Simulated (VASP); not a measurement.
# NiO2 (P-3m1) in VASP: further runs

Runs on NiO2. Level: PBEsol+U. Tasks: single point.

Program: VASP 6.6.1. These are calculated values, not measurements. Logs are shortened: lines on timing, memory, paths and dates and some standing lists are left out, and cuts for length are marked.

### Step 1. The cell of the first run

The structure is trigonal, space group P-3m1 (No. 164). The conventional cell has a = 2.799 Å, b = 2.799 Å, c = 4.618 Å, α = 90.00°, β = 90.00°, γ = 120.00°. Ni (site symmetry -3m) has 6 O at 1.88 Å within 2.5 Å. Within 2.5 Å of O (site symmetry 3m) lie 3 Ni at 1.88 Å and 3 O at 2.50 Å.

### Step 2. Single point, PBEsol+U, collinear spin, ferromagnetic start

The input, INCAR:

```
  PREC = Accurate
  ENCUT = 600
  EDIFF = 1E-6
  ISMEAR = -1
  SIGMA = 0.1
  LREAL = False
  LASPH = True
  NELM = 200
  ALGO = Normal
  ISIF = 2
  LWAVE = False
  LCHARG = True
  ISPIN = 2
  MAGMOM = 1.5 0 0
  LORBIT = 11
  LMAXMIX = 4
  LDAU = True
  LDAUTYPE = 1
  LDAUL = 2 -1
  LDAUU = 4.9 0
  LDAUJ = 0.9 0
  LDAUPRINT = 1
  GGA = PS
  LELF = True
  LVHAR = True
  NBANDS = 22
  GGA_COMPAT = False
```

The input, KPOINTS:

```
regular mesh
0
Gamma
  13 13 7
```

The input, POSCAR:

```
NiO2
1.0
    2.7987800000      0.0000000000      0.0000000000
   -1.3993900000      2.4238145796      0.0000000000
    0.0000000000      0.0000000000      4.6182700000
Ni O
1 2
Direct
    0.0000000000      0.0000000000      0.5000000000
    0.6666666667      0.3333333333      0.7060400000
    0.3333333333      0.6666666667      0.2939600000
```

Potentials or basis: VASP PAW PBE potentials, release 64 (Ni, O).

The run is started by

```console
> cat potpaw_PBE.64/Ni/POTCAR potpaw_PBE.64/O/POTCAR > POTCAR
> mpirun -np 1 vasp_std > vasp.out
```

OUTCAR:

```text
PREC = Accurate
   ENCUT = 600
   EDIFF = 1E-6
   ISMEAR = -1
   LREAL = False
   LASPH = True
   NELM = 200
   ISIF = 2
   ISPIN = 2
   LORBIT = 11
   GGA = PS

 ion  position               nearest neighbor table
   1  0.000  0.000  0.500-   2 1.88   3 1.88   3 1.88   2 1.88   2 1.88   3 1.88
   2  0.667  0.333  0.706-   1 1.88   1 1.88   1 1.88
   3  0.333  0.667  0.294-   1 1.88   1 1.88   1 1.88

  LATTYP: Found a hexagonal cell.
 ALAT       =     2.7987800000
 C/A-ratio  =     1.6501011155

  Lattice vectors:

 A1 = (   2.7987800000,   0.0000000000,   0.0000000000)
 A2 = (  -1.3993900000,   2.4238145796,   0.0000000000)
 A3 = (   0.0000000000,   0.0000000000,   4.6182700000)

Analysis of symmetry for initial positions (statically):
=====================================================================
 Subroutine PRICEL returns:
 Original cell was already a primitive cell.

 Routine SETGRP: Setting up the symmetry group for a
 hexagonal supercell.

 Subroutine GETGRP returns: Found 12 space group operations
 (whereof 12 operations were pure point group operations)
 out of a pool of 24 trial point group operations.

The static configuration has the point symmetry D_3d.

Analysis of symmetry for dynamics (positions and initial velocities):
=====================================================================
 Subroutine PRICEL returns:
 Original cell was already a primitive cell.

 Routine SETGRP: Setting up the symmetry group for a
 hexagonal supercell.

 Subroutine GETGRP returns: Found 12 space group operations
 (whereof 12 operations were pure point group operations)
 out of a pool of 24 trial point group operations.

The dynamic configuration has the point symmetry D_3d.

Analysis of structural, dynamic, and magnetic symmetry:
=====================================================================
 Subroutine PRICEL returns:
 Original cell was already a primitive cell.

 Routine SETGRP: Setting up the symmetry group for a
 hexagonal supercell.

 Subroutine GETGRP returns: Found 12 space group operations
 (whereof 12 operations were pure point group operations)
 out of a pool of 24 trial point group operations.

The overall configuration has the point symmetry D_3d.

 Subroutine INISYM returns: Found 12 space group operations
 (whereof 12 operations are pure point group operations),
 and found     1 'primitive' translations

----------------------------------------------------------------------------------------

                                     Primitive cell

  volume of cell :      31.3291

  direct lattice vectors                    reciprocal lattice vectors
     2.798780000  0.000000000  0.000000000     0.357298537  0.206286407  0.000000000
    -1.399390000  2.423814580  0.000000000     0.000000000  0.412572813  0.000000000
     0.000000000  0.000000000  4.618270000     0.000000000  0.000000000  0.216531299

  length of vectors
     2.798780000  2.798780000  4.618270000     0.412572813  0.412572813  0.216531299

  position of ions in fractional coordinates (direct lattice)
     0.000000000  0.000000000  0.500000000
     0.666666667  0.333333333  0.706040000
     0.333333333  0.666666667  0.293960000

  ion indices of the primitive-cell ions
   primitive index   ion index
                 1           1
                 2           2
                 3           3

----------------------------------------------------------------------------------------

 KPOINTS: regular mesh

Automatic generation of k-mesh.
 Grid dimensions read from file:
 generate k-points for:   13   13    7

 Generating k-lattice:

[... 67 lines left out ...]
   ISIF   =      2    stress and relaxation
   ISYM   =      2    0-nonsym 1-usesym 2-fastsym
   POTIM  = 0.5000    time-step for ionic-motion
   TEBEG  =    0.0;   TEEND  =   0.0 temperature during run
   PSTRESS=    0.0 pullay stress
   NELECT =      22.0000    total number of electrons
   NUPDOWN=      -1.0000    fix difference up-down
   EMIN   =  10.00;   EMAX   =-10.00  energy-range for DOS
   EFERMI =   0.00;   METHOD = LEGACY
   ISMEAR =    -1;   SIGMA  =   0.10  broadening in eV -4-tet -1-fermi 0-gaus
   EFERMI_NEDOS =   21; number of points for ismear=-14 and -15
   IALGO  =     38    algorithm
   IMIX   =      4    mixing-type and parameters
     AMIX     =   0.40;   BMIX     =  1.00
     AMIX_MAG =   1.60;   BMIX_MAG =  1.00
  volume/ion in A,a.u.               =      10.44        70.47
  Fermi-wavevector in a.u.,A,eV,Ry     =   1.455124  2.749785 28.808770  2.117385
  Thomas-Fermi vector in A             =   2.572195
   LORBIT       =     11    0 simple, 1 ext, 2 COOP (PROOUT), +10 PAW based schemes
 LDA+U is selected, type is set to LDAUTYPE =  1
   angular momentum for each species LDAUL =     2   -1
   U (eV)           for each species LDAUU =   4.9  0.0
   J (eV)           for each species LDAUJ =   0.9  0.0
   GGA     = PS    functional components
   LHFCALC =     F    Hartree Fock is set to
   AEXX    =    0.0000 exact exchange contribution
   IVDW    =     0    specifies the selected vdW correction
   LEPSILON=     F    determine dielectric tensor
   LRPA    =     F    only Hartree local field effects (RPA)
 spin polarized calculation
  energy-cutoff  :      600.00
  volume of cell :       31.33
 maximum number of plane-waves:      1075
 NGX is ok and might be reduce to    24

 number of electron      22.0000005 magnetization       0.0006194

atom =   1  type =  1  l = 2

 onsite density matrix

spin component  1

  0.8461  0.0000 -0.0000 -0.1819  0.0000
  0.0000  0.7516  0.0000  0.0000 -0.1819
 -0.0000  0.0000  0.9814 -0.0000 -0.0000
 -0.1819  0.0000 -0.0000  0.7516 -0.0000
  0.0000 -0.1819 -0.0000 -0.0000  0.8461

spin component  2

  0.8460 -0.0000 -0.0000 -0.1820 -0.0000
 -0.0000  0.7515  0.0000  0.0000 -0.1820
 -0.0000  0.0000  0.9814 -0.0000 -0.0000
 -0.1820  0.0000 -0.0000  0.7515 -0.0000
 -0.0000 -0.1820 -0.0000 -0.0000  0.8460

 occupancies and eigenvectors

  o =  0.6107  v =  0.0000  0.0000  0.0000  0.0000  0.0000  0.0000 -0.7910 -0.0000  0.0000 -0.6118      0.0000  0.0000  0.0000  0.0000  0.0000  0.0000  0.0000  0.0000  0.0000  0.0000
  o =  0.6107  v =  0.0000  0.0000  0.0000  0.0000  0.0000  0.6118  0.0000  0.0000  0.7910  0.0000      0.0000  0.0000  0.0000  0.0000  0.0000  0.0000  0.0000  0.0000  0.0000  0.0000
  o =  0.6109  v =  0.0000 -0.7910 -0.0000  0.0000 -0.6118  0.0000  0.0000  0.0000  0.0000  0.0000      0.0000  0.0000  0.0000  0.0000  0.0000  0.0000  0.0000  0.0000  0.0000  0.0000
  o =  0.6109  v = -0.6118  0.0000 -0.0000 -0.7910  0.0000  0.0000  0.0000  0.0000  0.0000  0.0000      0.0000  0.0000  0.0000  0.0000  0.0000  0.0000  0.0000  0.0000  0.0000  0.0000
  o =  0.9814  v =  0.0000  0.0000 -1.0000  0.0000 -0.0000  0.0000  0.0000  0.0000  0.0000  0.0000      0.0000  0.0000  0.0000  0.0000  0.0000  0.0000  0.0000  0.0000  0.0000  0.0000
  o =  0.9814  v =  0.0000  0.0000  0.0000  0.0000  0.0000  0.0000 -0.0000  1.0000  0.0000  0.0000      0.0000  0.0000  0.0000  0.0000  0.0000  0.0000  0.0000  0.0000  0.0000  0.0000
  o =  0.9868  v =  0.0000  0.6118  0.0000  0.0000 -0.7910  0.0000  0.0000  0.0000  0.0000  0.0000      0.0000  0.0000  0.0000  0.0000  0.0000  0.0000  0.0000  0.0000  0.0000  0.0000
  o =  0.9868  v = -0.7910  0.0000  0.0000  0.6118 -0.0000  0.0000  0.0000  0.0000  0.0000  0.0000      0.0000  0.0000  0.0000  0.0000  0.0000  0.0000  0.0000  0.0000  0.0000  0.0000
  o =  0.9868  v =  0.0000  0.0000  0.0000  0.0000  0.0000  0.0000  0.6118  0.0000  0.0000 -0.7910      0.0000  0.0000  0.0000  0.0000  0.0000  0.0000  0.0000  0.0000  0.0000  0.0000
  o =  0.9868  v =  0.0000  0.0000  0.0000  0.0000  0.0000 -0.7910  0.0000  0.0000  0.6118  0.0000      0.0000  0.0000  0.0000  0.0000  0.0000  0.0000  0.0000  0.0000  0.0000  0.0000

 number of electron      22.0000005 magnetization      -0.0000451

 Free energy of the ion-electron system (eV)
  ---------------------------------------------------
  ext. energy  EPLUGINS =         0.00000000
  ---------------------------------------------------
  free energy    TOTEN  =       -16.56667140 eV

  energy without entropy =      -16.56633135  energy(sigma->0) =      -16.56650138

 E-fermi :   2.7495     XC(G=0): -11.0199

 val. band max:        2.0696644836   @ k =   0.1538   0.0769   0.0000
 cond. band min:       3.3422140433   @ k =   0.3077  -0.0000   0.2857
 fundamental gap:      1.2725495597
 Fermi energy:         2.7494548155

 spin component 1

 k-point     1 :       0.0000    0.0000    0.0000
  band No.  band energies     occupation
      1     -16.9553      1.00000
      2     -14.5142      1.00000
      3      -3.8088      1.00000
      4      -3.2408      1.00000
      5      -3.2408      1.00000
      6      -0.8615      1.00000
[... 1193 lines left out ...]
     21      25.7950      0.00000
     22      28.4729      0.00000

 [... further k-points ...]

------------------------ aborting loop because EDIFF is reached ----------------------------------------

  FORCE on cell =-STRESS in cart. coord.  units (eV):
  Direction    XX          YY          ZZ          XY          YZ          ZX
  --------------------------------------------------------------------------------------
  -------------------------------------------------------------------------------------
  Total       -2.1943332     -2.1943332     -1.2301648      0.0000000      0.0000000      0.0000000
  in kB     -112.2188159   -112.2188159    -62.9109712      0.0000000      0.0000000      0.0000000
  external PRESSURE =     -95.7828677 kB  Pullay stress =       0.0000000 kB

 VOLUME and BASIS-vectors are now :
 -----------------------------------------------------------------------------
  energy-cutoff  :      600.00
  volume of cell :       31.33
      direct lattice vectors                 reciprocal lattice vectors
     2.798780000  0.000000000  0.000000000     0.357298537  0.206286407  0.000000000
    -1.399390000  2.423814580  0.000000000     0.000000000  0.412572813  0.000000000
     0.000000000  0.000000000  4.618270000     0.000000000  0.000000000  0.216531299

 POSITION                                       TOTAL-FORCE (eV/Angst)
 -----------------------------------------------------------------------------------
      0.00000      0.00000      2.30913        -0.000000      0.000000      0.000000
      1.39939      0.80794      3.26068         0.000000      0.000000     -0.661422
     -0.00000      1.61588      1.35759        -0.000000      0.000000      0.661422
 -----------------------------------------------------------------------------------
    total drift:                                0.000000     -0.000000     -0.000000

  FREE ENERGIE OF THE ION-ELECTRON SYSTEM (eV)
  ---------------------------------------------------
  free  energy   TOTEN  =       -16.5666714029 eV

  energy  without entropy=      -16.5663313505  energy(sigma->0) =      -16.56650138

 total charge

# of ion       s       p       d       tot
------------------------------------------
    1        0.504   0.801   8.317   9.621
    2        1.585   3.298   0.000   4.882
    3        1.585   3.298   0.000   4.882
--------------------------------------------------
tot          3.673   7.397   8.317  19.386

 magnetization (x)

# of ion       s       p       d       tot
------------------------------------------
    1        0.000   0.000   0.000   0.000
    2        0.000  -0.000   0.000  -0.000
    3        0.000  -0.000   0.000  -0.000
--------------------------------------------------
tot          0.000  -0.000   0.000   0.000
```

It took 6.9 min on 1 thread of Intel Xeon 8259CL, shared host; peak memory 0.29 GiB.

What came out:

* Free energy: -16.5667 eV
* Pressure: -9.6 GPa
* Largest force: 0.661 eV/Å
* Band gap on the k mesh: 1.27 eV (least direct gap 1.47 eV)
* Net moment: 0.00 μB per cell
* Valence electrons inside the program's atomic spheres: Ni 9.62; O 4.88

Forces on the atoms (eV/Å):
```
Ni   0.000  0.000  0.000
O    0.000  0.000 -0.661
O    0.000  0.000  0.661
```

Eigenvalues of the final occupation matrices:
```tsv
site	spin	trace	eigenvalues
site 1 d	1	4.18	0.61 0.61 0.98 0.99 0.99
site 1 d	2	4.18	0.61 0.61 0.98 0.99 0.99
```

Caveat: the cell stands under tension; the moments typed at the start vanished in this run; the PAW data sets were made with another functional, which shifts forces and pressure a little. The state reached can hang on the start; a lower one may exist.

### Step 3. Single point, PBEsol+U, collinear spin, ferromagnetic start

The input, INCAR:

```
SYSTEM = NiO2
  PREC = Accurate
  ENCUT = 600
  EDIFF = 1E-6
  ISMEAR = -1
  SIGMA = 0.1
  LREAL = .False.
  LASPH = .True.
  NELM = 200
  ALGO = Normal
  ISIF = 2
  LWAVE = .False.
  LCHARG = .True.
  ISPIN = 2
  MAGMOM = 1.5 0 0
  LORBIT = 11
  LMAXMIX = 4
  LDAU = .True.
  LDAUTYPE = 1
  LDAUL = 2 -1
  LDAUU = 4.9 0
  LDAUJ = 0.9 0
  LDAUPRINT = 1
  GGA = PS
  LELF = .True.
  LVHAR = .True.
  NBANDS = 22
  GGA_COMPAT = .False.
```

The input, KPOINTS:

```
Automatic mesh
0
Gamma
  13 13 7
  0 0 0
```

POSCAR is that of step 2.

Potentials or basis: VASP PAW PBE potentials, release 64 (Ni, O).

The run is started by

```console
> cat potpaw_PBE.64/Ni/POTCAR potpaw_PBE.64/O/POTCAR > POTCAR
> mpirun -np 1 vasp_std > vasp.out
```

It took 7.1 min on 1 thread of Intel Xeon 8259CL, shared host; peak memory 0.29 GiB.

The run converged. Its results:

- Free energy: -16.5667 eV
- Pressure: -9.6 GPa
- Largest force: 0.661 eV/Å
- Band gap on the k mesh: 1.27 eV (least direct gap 1.47 eV)
- Net moment: 0.00 μB per cell
- Valence electrons inside the program's atomic spheres: Ni 9.62; O 4.88

Forces on the atoms (eV/Å):
```
Ni   0.000  0.000  0.000
O    0.000  0.000 -0.661
O    0.000  0.000  0.661
```

Stress tensor (GPa, compression positive):
```
-11.22   0.00   0.00
  0.00 -11.22   0.00
  0.00   0.00  -6.29
```

Levels at points of the mesh, in eV from the valence-band top:
Spin up:
```csv
k point,band 8,band 9,band 10,band 11,band 12,band 13,band 14,band 15
"(0.00, 0.00, 0.00)",-0.90,-0.55,-0.55,-0.23,2.53,2.53,8.15,11.56
```
Spin down:
```csv
k point,band 9,band 10,band 11,band 12,band 13,band 14
"(0.00, 0.00, 0.00)",-0.55,-0.55,-0.23,2.53,2.53,8.15
```

Eigenvalues of the final occupation matrices:
```tsv
site	spin	trace	eigenvalues
site 1 d	1	4.18	0.61 0.61 0.98 0.99 0.99
site 1 d	2	4.18	0.61 0.61 0.98 0.99 0.99
```

Caveat: the cell stands under tension; the moments typed at the start vanished in this run; the PAW data sets were made with another functional, which shifts forces and pressure a little. The state reached can hang on the start; a lower one may exist.
